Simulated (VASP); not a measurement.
Write the native input for VASP 6.6.1 that does the following.

```
Task                   : single point
Functional             : LDA
Potentials or basis    : VASP PAW LDA potentials, release 64 (In_d, Sb)
Cutoff                 : 500 eV
k mesh                 : 11 × 11 × 11
Occupations            : fermi-dirac, width 0.1 eV
Spin                   : no spin polarisation
Dipole correction      : no
Further INCAR settings : ALGO = Normal; EDIFF = 1e-06; NBANDS = 16
```

The structure of InSb (zincblende type) lies in POSCAR:

```
InSb
1.0
    0.0000000000      3.1591099571      3.1591099571
    3.1591099571      0.0000000000      3.1591099571
    3.1591099571      3.1591099571      0.0000000000
In Sb
1 1
Direct
    0.0000000000      0.0000000000      0.0000000000
    0.2500000000      0.2500000000      0.2500000000
```

The input as run:

INCAR

```
PREC = Accurate
ENCUT = 500
EDIFF = 1E-6
ISMEAR = -1
SIGMA = 0.1
LREAL = False
LASPH = True
NELM = 120
ALGO = Normal
ISIF = 2
LWAVE = False
LCHARG = True
LELF = True
LVHAR = True
NBANDS = 16
GGA_COMPAT = False
```

KPOINTS

```
regular mesh
0
Gamma
  11 11 11
```

Potentials or basis: VASP PAW LDA potentials, release 64 (In_d, Sb).

Run with:

```console
$ cat potpaw_LDA.64/In_d/POTCAR potpaw_LDA.64/Sb/POTCAR > POTCAR
$ mpirun -np 1 vasp_std > vasp.out
```

It gave:

- Pressure: 3.5 GPa
- Band gap on the k mesh: 0.07 eV

Caveat: the cell stands under pressure; the smearing spreads over this small gap; semilocal functionals underestimate gaps, and a narrow one can read as zero; spin-orbit coupling is left out, which moves the levels of the heavy elements; an odd mesh through Γ misses points on the zone boundary, where band edges can lie.

Wall time 30 s on 1 thread of Intel Xeon 8481C, on a shared host, peak memory 0.21 GiB.
